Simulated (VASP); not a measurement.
## BN: relaxation of the atoms with PBEsol

Crystal: BN.

```
B N
1.0
     2.53924    0.00000    0.00000
    -1.26962    2.19904    0.00000
     0.00000    0.00000    4.26569
B N
2 2
Direct
  0.33333 0.66667 0.99957
  0.66667 0.33333 0.49957
  0.33333 0.66667 0.37443
  0.66667 0.33333 0.87443
```

This cell differs from its parent crystal: strained cell.

```
Program                : VASP 6.6.1
Task                   : relaxation of the atoms
Functional             : PBEsol
Potentials or basis    : VASP PAW PBE potentials, release 64 (B, N)
Cutoff                 : 520 eV
k mesh                 : 9 × 9 × 6
Occupations            : gaussian, width 0.02 eV
Spin                   : no spin polarisation
Dipole correction      : no
Further INCAR settings : ALGO = Normal; EDIFF = 1e-07; IBRION = 2; EDIFFG = -0.002; NSW = 60
```

- Energy gained by relaxing: 0.0 meV/atom
- Ionic steps: 3
- Pressure after relaxing: -4.4 GPa
- Band gap on the k mesh: 4.91 eV (least direct gap 7.98 eV)

Stress tensor (GPa, compression positive):
```
  0.51   0.00   0.00
  0.00   0.51   0.00
  0.00   0.00 -14.23
```

Final structure:
```
CELL_PARAMETERS angstrom
2.53924 0.00000 0.00000
-1.26962 2.19904 0.00000
0.00000 0.00000 4.26569
ATOMIC_POSITIONS crystal
B 0.33333 0.66667 0.99977
B 0.66667 0.33333 0.49977
N 0.33333 0.66667 0.37423
N 0.66667 0.33333 0.87423
```

Levels at points of the mesh, in eV from the valence-band top:
| k point | band 5 | band 6 | band 7 | band 8 | band 9 | band 10 | band 11 | band 12 |
| --- | --- | --- | --- | --- | --- | --- | --- | --- |
| (0.00, 0.00, 0.00) | -2.01 | -0.34 | 0.00 | 0.00 | 7.98 | 8.41 | 8.41 | 9.68 |
| (0.00, 0.00, 0.50) | -1.11 | -1.11 | -1.11 | -1.11 | 9.55 | 9.55 | 9.91 | 9.91 |

Run time: 39 s on 1 thread of Intel Xeon 8259CL (shared host), peak memory 0.14 GiB.

Caveat: the cell differs from its parent crystal (strained cell); the PAW data sets were made with another functional, which shifts forces and pressure a little. A k mesh can miss the band edges.
